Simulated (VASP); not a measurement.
A run of VASP 6.6.1 is set up as follows.

The input INCAR:

```
PREC     = Accurate       # precision mode
ENCUT    = 500            # plane-wave cutoff, eV
EDIFF    = 1E-6           # SCF threshold, eV
ISMEAR   = 1              # smearing method
SIGMA    = 0.05           # smearing width, eV
LREAL    = False          # projectors in reciprocal space
LASPH    = True           # aspherical terms in the spheres
NELM     = 120            # most SCF steps
ALGO     = Normal         # electronic algorithm
ISIF     = 2              # what is computed and relaxed
LWAVE    = False          # write WAVECAR
LCHARG   = False          # write CHGCAR
GGA      = PE             # functional
NBANDS   = 31             # bands
GGA_COMPAT= False
```

The input KPOINTS:

```
Automatic mesh
0
Gamma
  4 4 4
```

Contents of POSCAR:

```
InBCl4
1.0
    0.0000000000      4.0822750000      4.0822750000
    4.0822750000      0.0000000000      4.0822750000
    4.0822750000      4.0822750000      0.0000000000
Cl B In
4 1 1
Direct
    0.6250000000      0.6250000000      0.6250000000
    0.1250000000      0.6250000000      0.6250000000
    0.6250000000      0.6250000000      0.1250000000
    0.6250000000      0.1250000000      0.6250000000
    0.0000000000      0.0000000000      0.0000000000
    0.2500000000      0.2500000000      0.2500000000
```

Potentials or basis: VASP PAW PBE potentials, release 64 (Cl, B, In_d).

Command:

```bash
$ cat potpaw_PBE.64/Cl/POTCAR potpaw_PBE.64/B/POTCAR potpaw_PBE.64/In_d/POTCAR > POTCAR
$ mpirun -np 1 vasp_std > vasp.out
```

Q: Estimate the band gap on the k mesh.

A: Zero (bands 22 and 23 overlap by 0.49 eV).

Q: What does it give for the pressure?

A: 3.0 GPa.

Caveat: the cell stands under pressure; spin-orbit coupling is left out, which moves the levels of the heavy elements.

Cost: the PBE single point behind this (6 atoms in its input) took 48 s (wall time) on one MPI rank of Intel Xeon (Emerald Rapids). The host was shared with other jobs.
